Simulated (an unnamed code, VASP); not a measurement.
## One calculation of AlN, two programs

The input INCAR:

```
SYSTEM = AlN
PREC = Accurate ; ENCUT = 520
EDIFF = 1E-6 ; ISMEAR = 0
SIGMA = 0.05 ; LREAL = .False.
LASPH = .True. ; NELM = 100
ALGO = Normal ; ISIF = 2
LWAVE = .False. ; LCHARG = .False.
GGA = PS ; NBANDS = 26
```

File KPOINTS:

```
Automatic mesh
0
Gamma
  8 8 8
  0 0 0
```

POSCAR

```
AlN
1.0
   -3.1135599857      0.0000000000      0.0000000000
    0.0000000000      5.3928440876      0.0000000000
    1.5567799928     -2.6964220438     -4.9833504711
Al N
4 4
Direct
    1.0162018205      0.3349846150      0.9984874806
    0.5162018205      0.8349846150      0.9984874806
    0.2322856601      0.9135028657      0.4984874806
    0.7322856601      0.4135028657      0.4984874806
    0.7931073475      0.1467827695      0.6165147447
    0.2931073475      0.6467827695      0.6165147447
    0.0734073972      0.7197319752      0.1165147447
    0.5734073972      0.2197319752      0.1165147447
```

Input for the unnamed code:

```yaml
crystal:
  lattice:
    - [-3.1135599857, 0.0, 0.0]
    - [0.0, 5.3928440876, 0.0]
    - [1.5567799928, -2.6964220438, -4.9833504711]
  atoms:
    - { symbol: Al, position: [1.0162018205, 0.334984615, 0.9984874806] }
    - { symbol: Al, position: [0.5162018205, 0.834984615, 0.9984874806] }
    - { symbol: Al, position: [0.2322856601, 0.9135028657, 0.4984874806] }
    - { symbol: Al, position: [0.7322856601, 0.4135028657, 0.4984874806] }
    - { symbol: "N", position: [0.7931073475, 0.1467827695, 0.6165147447] }
    - { symbol: "N", position: [0.2931073475, 0.6467827695, 0.6165147447] }
    - { symbol: "N", position: [0.0734073972, 0.7197319752, 0.1165147447] }
    - { symbol: "N", position: [0.5734073972, 0.2197319752, 0.1165147447] }
basis:
  ecutwfc: 520.0
kpoints:
  mp_grid: { grid: [8, 8, 8] }
hamiltonian:
  xc: pbesol
  pseudopotentials: { kind: paw, paw: { folder: soft_1 } }
scf:
  occupations: { method: gaussian, width: 0.05 }
output:
  forces: true
  stress: true
  eigenvalues: true
  write_density: true
  write_potential: true
  elf: true
  volumetric_format: npy
```

Change from the starting cell: mode 4 frozen in at -0.053 Å and mode 15 at +0.028 Å (largest displacements).

Alike in both runs: task single point; functional PBEsol; k mesh 8 × 8 × 8; occupations gaussian, width 0.05 eV; no spin polarisation.

|  | VASP | unnamed code |
| --- | --- | --- |
| version | VASP 6.6.1 | unnamed code |
| potentials or method | VASP PAW PBE potentials, release 64 (Al, N) | scalar-relativistic, plane waves, PAW |
| plane-wave cutoff (eV) | 520 | 520 |
| valence electrons in the cell | 32 | 32 |

The unnamed code gave:

- gap on the k mesh at the Fermi level (eV): 4.06
- least direct gap on the mesh (eV): 4.06
- pressure (GPa): 0.2
- traceless stress, the component that is largest in VASP (GPa): 3.45
- rms of the force components (eV/Å): 0.379

Task: Estimate VASP's values.

Result: gap on the k mesh at the Fermi level (eV): 4.07; least direct gap on the mesh (eV): 4.07; pressure (GPa): 0.1; traceless stress, the component that is largest in VASP (GPa): 3.50; rms of the force components (eV/Å): 0.383.

VASP's potentials were made for PBE, not for PBEsol, and the unnamed code warns of the same on its side. Atom by atom the forces differ by 0.003 eV/Å (rms over components). With one functional, cell and mesh, what is left measures potentials, basis and numerics.

Run times:

- unnamed code: 21 s of wall time on 2 threads of an Arm Neoverse V1, started by `dft run input.yaml --threads 2 --pin off --max-ram 4096MiB --backend cpu --events-out ev --progress --plain --runs-dir out`.

Each run was timed once on a shared host, so it is rough. A run may also have computed things that aren't shown. The unnamed code was a development build. These times show the scale of the cost.
